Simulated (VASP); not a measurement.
# WC (P-6m2) in VASP: single point with PBE

Aim: the single point of WC with PBE.

Program: VASP 6.6.1. These are calculated values, not measurements. Logs are shortened: lines on timing, memory, paths and dates and some standing lists are left out, and cuts for length are marked.

**1. The cell of the first run**

The structure is hexagonal, space group P-6m2 (No. 187). Conventional cell: a = 2.677 Å, b = 2.677 Å, c = 3.391 Å, α = 90.00°, β = 90.00°, γ = 120.00°. Within 3.0 Å of W (site symmetry -6m2) lie 6 C at 2.29 Å and 6 W at 2.68 Å. C (site symmetry -6m2) has 6 W at 2.29 Å and 6 C at 2.68 Å within 3.0 Å.

**2. Single point, PBE**

Input file INCAR:

```
SYSTEM = WC
PREC = Accurate
ENCUT = 1300
EDIFF = 1E-6
ISMEAR = 0
SIGMA = 0.15
LREAL = .FALSE.
LASPH = .TRUE.
NELM = 120
ALGO = Normal
ISIF = 2
LWAVE = .FALSE.
LCHARG = .TRUE.
GGA = PE
LELF = .TRUE.
LVHAR = .TRUE.
NBANDS = 16
GGA_COMPAT = .FALSE.
```

Input file KPOINTS:

```
Automatic mesh
0
G
  24 24 24
  0 0 0
```

Input file POSCAR:

```
WC
1.0
    2.6771034486      0.0000000000      0.0000000000
   -1.3385517243      2.3184395950      0.0000000000
    0.0000000000      0.0000000000      3.3912614836
W C
1 1
Direct
    0.0000000000      0.0000000000      0.0000000000
    0.6666666667      0.3333333333      0.5000000000
```

Potentials or basis: VASP PAW PBE potentials, release 64 (W_sv, C_h).

The run is started by

```
> cat potpaw_PBE.64/W_sv/POTCAR potpaw_PBE.64/C_h/POTCAR > POTCAR
> mpirun -np 1 vasp_std > vasp.out
```

OUTCAR:

```text
SYSTEM = WC
   PREC = Accurate
   ENCUT = 1300
   EDIFF = 1E-6
   ISMEAR = 0
   LREAL = .FALSE.
   LASPH = .TRUE.
   NELM = 120
   ISIF = 2
   GGA = PE

 ion  position               nearest neighbor table
   1  0.000  0.000  0.000-   2 2.29   2 2.29   2 2.29   2 2.29   2 2.29   2 2.29
   2  0.667  0.333  0.500-   1 2.29   1 2.29   1 2.29   1 2.29   1 2.29   1 2.29

  LATTYP: Found a hexagonal cell.
 ALAT       =     2.6771034486
 C/A-ratio  =     1.2667651993

  Lattice vectors:

 A1 = (   2.6771034486,   0.0000000000,   0.0000000000)
 A2 = (  -1.3385517243,   2.3184395950,   0.0000000000)
 A3 = (   0.0000000000,   0.0000000000,   3.3912614836)

Analysis of symmetry for initial positions (statically):
=====================================================================
 Subroutine PRICEL returns:
 Original cell was already a primitive cell.

 Routine SETGRP: Setting up the symmetry group for a
 hexagonal supercell.

 Subroutine GETGRP returns: Found 12 space group operations
 (whereof 12 operations were pure point group operations)
 out of a pool of 24 trial point group operations.

The static configuration has the point symmetry D_3h.

Analysis of symmetry for dynamics (positions and initial velocities):
=====================================================================
 Subroutine PRICEL returns:
 Original cell was already a primitive cell.

 Routine SETGRP: Setting up the symmetry group for a
 hexagonal supercell.

 Subroutine GETGRP returns: Found 12 space group operations
 (whereof 12 operations were pure point group operations)
 out of a pool of 24 trial point group operations.

The dynamic configuration has the point symmetry D_3h.

 Subroutine INISYM returns: Found 12 space group operations
 (whereof 12 operations are pure point group operations),
 and found     1 'primitive' translations

----------------------------------------------------------------------------------------

                                     Primitive cell

  volume of cell :      21.0486

  direct lattice vectors                    reciprocal lattice vectors
     2.677103449  0.000000000  0.000000000     0.373538049  0.215662293  0.000000000
    -1.338551724  2.318439595  0.000000000     0.000000000  0.431324587  0.000000000
     0.000000000  0.000000000  3.391261484     0.000000000  0.000000000  0.294875522

  length of vectors
     2.677103449  2.677103449  3.391261484     0.431324587  0.431324587  0.294875522

  position of ions in fractional coordinates (direct lattice)
     0.000000000  0.000000000  0.000000000
     0.666666667  0.333333333  0.500000000

  ion indices of the primitive-cell ions
   primitive index   ion index
                 1           1
                 2           2

----------------------------------------------------------------------------------------

 KPOINTS: Automatic mesh

Automatic generation of k-mesh.
 Grid dimensions read from file:
 generate k-points for:   24   24   24

 Generating k-lattice:

  Cartesian coordinates                     Fractional coordinates (reciprocal lattice)
     0.015564085  0.008985929  0.000000000     0.041666667  0.000000000  0.000000000
     0.000000000  0.017971858  0.000000000     0.000000000  0.041666667  0.000000000
     0.000000000  0.000000000  0.012286480     0.000000000  0.000000000  0.041666667

  Length of vectors
     0.017971858  0.017971858  0.012286480

  Shift w.r.t. Gamma in fractional coordinates (k-lattice)
     0.000000000  0.000000000  0.000000000

 Subroutine IBZKPT returns following result:
 ===========================================

 Found    793 irreducible k-points:

 Following reciprocal coordinates:
            Coordinates               Weight
  0.000000  0.000000  0.000000      1.000000
  0.041667 -0.000000  0.000000      6.000000
  0.083333  0.000000  0.000000      6.000000
  0.125000  0.000000  0.000000      6.000000
  0.166667 -0.000000  0.000000      6.000000
  0.208333 -0.000000  0.000000      6.000000
[... 16 lines left out ...]
  0.416667  0.041667  0.000000     12.000000
  0.458333  0.041667  0.000000     12.000000
 [... further k-points ...]
   k-points           NKPTS =    793   k-points in BZ     NKDIM =    793   number of bands    NBANDS=     16
   number of dos      NEDOS =    301   number of ions     NIONS =      2
   total plane-waves  NPLWV =  40960
   dimension x,y,z NGX =    32 NGY =   32 NGZ =   40
   dimension x,y,z NGXF=    64 NGYF=   64 NGZF=   80
   ions per type =               1   1
   NGX,Y,Z   is equivalent  to a cutoff of  19.87, 19.87, 19.61 a.u.
   NGXF,Y,Z  is equivalent  to a cutoff of  39.74, 39.74, 39.22 a.u.
 SYSTEM =  WC
   PREC   = accura    normal or accurate (medium, high low for compatibility)
   ISTART =      0    job   : 0-new  1-cont  2-samecut
   ICHARG =      2    charge: 1-file 2-atom 10-const
   ISPIN  =      1    spin polarized calculation?
   LNONCOLLINEAR =      F non collinear calculations
   LSORBIT =      F    spin-orbit coupling
   LASPH  =      T    aspherical Exc in radial PAW
   ENCUT  = 1300.0 eV  95.55 Ry    9.77 a.u.   7.87  7.87  9.97*2*pi/ulx,y,z
   NELM   =    120;   NELMIN=  2; NELMDL= -5     # of ELM steps
   EDIFF  = 0.1E-05   stopping-criterion for ELM
   LREAL  =      F    real-space projection
   EDIFFG = 0.1E-04   stopping-criterion for IOM
   NSW    =      0    number of steps for IOM
   IBRION =     -1    ionic relax: 0-MD 1-quasi-New 2-CG
   NFREE  =      0    steps in history (QN), initial steepest desc. (CG)
   ISIF   =      2    stress and relaxation
   ISYM   =      2    0-nonsym 1-usesym 2-fastsym
   POTIM  = 0.5000    time-step for ionic-motion
   TEBEG  =    0.0;   TEEND  =   0.0 temperature during run
   PSTRESS=    0.0 pullay stress
   NELECT =      18.0000    total number of electrons
   NUPDOWN=      -1.0000    fix difference up-down
   EMIN   =  10.00;   EMAX   =-10.00  energy-range for DOS
   EFERMI =   0.00;   METHOD = LEGACY
   ISMEAR =     0;   SIGMA  =   0.15  broadening in eV -4-tet -1-fermi 0-gaus
   EFERMI_NEDOS =   21; number of points for ismear=-14 and -15
   IALGO  =     38    algorithm
   IMIX   =      4    mixing-type and parameters
     AMIX     =   0.40;   BMIX     =  1.00
     AMIX_MAG =   1.60;   BMIX_MAG =  1.00
  volume/ion in A,a.u.               =      10.52        71.02
  Fermi-wavevector in a.u.,A,eV,Ry     =   1.553907  2.936458 32.852980  2.414626
  Thomas-Fermi vector in A             =   2.658070
   LORBIT       =      0    0 simple, 1 ext, 2 COOP (PROOUT), +10 PAW based schemes
   GGA     = PE    functional components
   LHFCALC =     F    Hartree Fock is set to
   AEXX    =    0.0000 exact exchange contribution
   IVDW    =     0    specifies the selected vdW correction
   LEPSILON=     F    determine dielectric tensor
   LRPA    =     F    only Hartree local field effects (RPA)
 non-spin polarized calculation
 Gauss-broadening in eV      SIGMA  =   0.15
  energy-cutoff  :     1300.00
  volume of cell :       21.05
 maximum number of plane-waves:      2261
 NGX is ok and might be reduce to    32

 number of electron      18.0000000 magnetization

 Free energy of the ion-electron system (eV)
  ---------------------------------------------------
  ext. energy  EPLUGINS =         0.00000000
  ---------------------------------------------------
  free energy    TOTEN  =       -20.58873263 eV

  energy without entropy =      -20.58302129  energy(sigma->0) =      -20.58587696

 E-fermi :  11.5788     XC(G=0): -13.7890

 val. band max:       11.5534456725   @ k =   0.1667   0.0833   0.4583
 cond. band min:      11.5803354344   @ k =   0.0833   0.0833   0.5000
 fundamental gap:      0.0268897619
 Fermi energy:        11.5788323737

 k-point     1 :       0.0000    0.0000    0.0000
  band No.  band energies     occupation
      1     -62.7396      2.00000
      2     -27.0720      2.00000
      3     -26.1846      2.00000
      4     -26.1846      2.00000
      5      -3.0753      2.00000
      6       5.8120      2.00000
[... 8 lines left out ...]
     15      24.2998      0.00000
     16      29.3314      0.00000

 k-point     2 :       0.0417   -0.0000    0.0000
  band No.  band energies     occupation
      1     -62.7368      2.00000
      2     -27.0675      2.00000
      3     -26.2148      2.00000
      4     -26.1912      2.00000
      5      -3.0230      2.00000
      6       5.8871      2.00000
[... 8 lines left out ...]
     15      24.3831      0.00000
     16      29.0448      0.00000

 k-point     3 :       0.0833    0.0000    0.0000
  band No.  band energies     occupation
      1     -62.7289      2.00000
      2     -27.0544      2.00000
      3     -26.3028      2.00000
      4     -26.2107      2.00000
      5      -2.8684      2.00000
      6       6.1045      2.00000
[... 8 lines left out ...]
     15      24.6390      0.00000
     16      28.4154      0.00000

 k-point     4 :       0.1250    0.0000    0.0000
  band No.  band energies     occupation
      1     -62.7162      2.00000
      2     -27.0335      2.00000
      3     -26.4408      2.00000
      4     -26.2414      2.00000
      5      -2.6184      2.00000
      6       6.4338      2.00000
[... 8 lines left out ...]
     15      25.0793      0.00000
     16      27.7459      0.00000

 k-point     5 :       0.1667   -0.0000    0.0000
  band No.  band energies     occupation
      1     -62.6996      2.00000
      2     -27.0062      2.00000
      3     -26.6174      2.00000
      4     -26.2812      2.00000
      5      -2.2834      2.00000
      6       6.7892      2.00000
[... 8 lines left out ...]
     15      25.6894      0.00000
     16      27.1901      0.00000

 k-point     6 :       0.2083   -0.0000    0.0000
  band No.  band energies     occupation
      1     -62.6802      2.00000
      2     -26.9741      2.00000
      3     -26.8185      2.00000
      4     -26.3272      2.00000
      5      -1.8755      2.00000
      6       6.9260      2.00000
[... 8 lines left out ...]
     15      26.3861      0.00000
     16      26.8214      0.00000

 k-point     7 :       0.2500    0.0000    0.0000
  band No.  band energies     occupation
      1     -62.6594      2.00000
      2     -27.0292      2.00000
      3     -26.9396      2.00000
      4     -26.3762      2.00000
      5      -1.4083      2.00000
      6       6.6531      2.00000
[... 8 lines left out ...]
     15      26.6702      0.00000
     16      27.0129      0.00000

 k-point     8 :       0.2917    0.0000    0.0000
  band No.  band energies     occupation
      1     -62.6385      2.00000
      2     -27.2350      2.00000
      3     -26.9048      2.00000
      4     -26.4247      2.00000
      5      -0.8970      2.00000
      6       6.2181      2.00000
[... 8 lines left out ...]
     15      26.7323      0.00000
     16      27.3836      0.00000

 k-point     9 :       0.3333    0.0000    0.0000
  band No.  band energies     occupation
      1     -62.6190      2.00000
      2     -27.4227      2.00000
      3     -26.8722      2.00000
      4     -26.4695      2.00000
      5      -0.3606      2.00000
      6       5.7732      2.00000
[... 8 lines left out ...]
     15      26.9702      0.00000
     16      27.3326      0.00000
[... 172 lines left out ...]
 k-point    19 :       0.2500    0.0417    0.0000
  band No.  band energies     occupation
      1     -62.6476      2.00000
      2     -27.1373      2.00000
      3     -26.9199      2.00000
      4     -26.4136      2.00000
      5      -1.1241      2.00000
      6       6.4735      2.00000
[... 8 lines left out ...]
     15      26.6622      0.00000
     16      27.2669      0.00000

 k-point    20 :       0.2917    0.0417    0.0000
  band No.  band energies     occupation
      1     -62.6273      2.00000
      2     -27.3319      2.00000
      3     -26.8862      2.00000
      4     -26.4624      2.00000
      5      -0.5980      2.00000
      6       6.0210      2.00000
[... 8 lines left out ...]
     15      26.8229      0.00000
     16      27.4449      0.00000

 k-point    21 :       0.3333    0.0417    0.0000
  band No.  band energies     occupation
      1     -62.6092      2.00000
      2     -27.5029      2.00000
      3     -26.8558      2.00000
      4     -26.5058      2.00000
      5      -0.0587      2.00000
      6       5.5884      2.00000
[... 8 lines left out ...]
     15      27.1284      0.00000
     16      27.1478      0.00000

 k-point    22 :       0.3750    0.0417    0.0000
  band No.  band energies     occupation
      1     -62.5943      2.00000
      2     -27.6402      2.00000
      3     -26.8309      2.00000
      4     -26.5410      2.00000
      5       0.4586      2.00000
      6       5.1980      2.00000
[... 8 lines left out ...]
     15      26.4121      0.00000
     16      27.5024      0.00000

 k-point    23 :       0.4167    0.0417    0.0000
  band No.  band energies     occupation
      1     -62.5838      2.00000
      2     -27.7361      2.00000
      3     -26.8132      2.00000
      4     -26.5658      2.00000
      5       0.8952      2.00000
      6       4.8749      2.00000
[... 8 lines left out ...]
     15      25.5452      0.00000
     16      27.8477      0.00000

 k-point    24 :       0.4583    0.0417    0.0000
  band No.  band energies     occupation
      1     -62.5783      2.00000
      2     -27.7854      2.00000
      3     -26.8040      2.00000
      4     -26.5785      2.00000
      5       1.1589      2.00000
      6       4.6773      2.00000
[... 8 lines left out ...]
     15      24.9544      0.00000
     16      28.0588      0.00000

 [... further k-points ...]
[... 5 lines left out ...]
  --------------------------------------------------------------------------------------
  -------------------------------------------------------------------------------------
  Total        7.3231476      7.3231476    -11.2325642      0.0000000     -0.0000000      0.0000000
  in kB      557.4246299    557.4246298   -855.0022891      0.0000000     -0.0000000      0.0000000
  external PRESSURE =      86.6156569 kB  Pullay stress =       0.0000000 kB

 VOLUME and BASIS-vectors are now :
 -----------------------------------------------------------------------------
  energy-cutoff  :     1300.00
  volume of cell :       21.05
      direct lattice vectors                 reciprocal lattice vectors
     2.677103449  0.000000000  0.000000000     0.373538049  0.215662293  0.000000000
    -1.338551724  2.318439595  0.000000000     0.000000000  0.431324587  0.000000000
     0.000000000  0.000000000  3.391261484     0.000000000  0.000000000  0.294875522

 POSITION                                       TOTAL-FORCE (eV/Angst)
 -----------------------------------------------------------------------------------
      0.00000      0.00000      0.00000         0.000000      0.000000      0.000000
      1.33855      0.77281      1.69563        -0.000000      0.000000      0.000000
 -----------------------------------------------------------------------------------
    total drift:                               -0.000000      0.000000     -0.000000

  FREE ENERGIE OF THE ION-ELECTRON SYSTEM (eV)
  ---------------------------------------------------
  free  energy   TOTEN  =       -20.5887326256 eV

  energy  without entropy=      -20.5830212918  energy(sigma->0) =      -20.58587696
```

It took 3.8 min on 1 thread of Intel Xeon 6975P-C (Granite Rapids), shared host; peak memory 1 GiB.

What came out:

* Free energy: -20.5887 eV
* Pressure: 8.7 GPa
* Band gap on the k mesh: zero (bands 9 and 10 overlap by 1.32 eV)

Stress tensor (GPa, compression positive):
```
 55.74   0.00   0.00
  0.00  55.74   0.00
  0.00   0.00 -85.50
```

Levels at points of the mesh, in eV from the Fermi level:
```csv
k point,band 7,band 8,band 9,band 10,band 11,band 12
"(0.00, 0.00, 0.00)",-2.47,-1.97,-1.97,3.16,3.16,4.39
"(0.50, 0.00, 0.00)",-5.93,-4.56,0.80,1.65,4.88,6.03
"(0.00, 0.00, 0.50)",-1.37,-1.00,-1.00,0.38,0.38,5.16
"(0.50, 0.00, 0.50)",-5.17,-2.43,-0.80,2.53,4.41,5.97
```

Caveat: the stress differs along the axes, from -86 to 56 GPa; spin-orbit coupling is left out, which moves the levels of the heavy elements.

The gap in the log of VASP goes by the Fermi energy; the results here count the filled bands.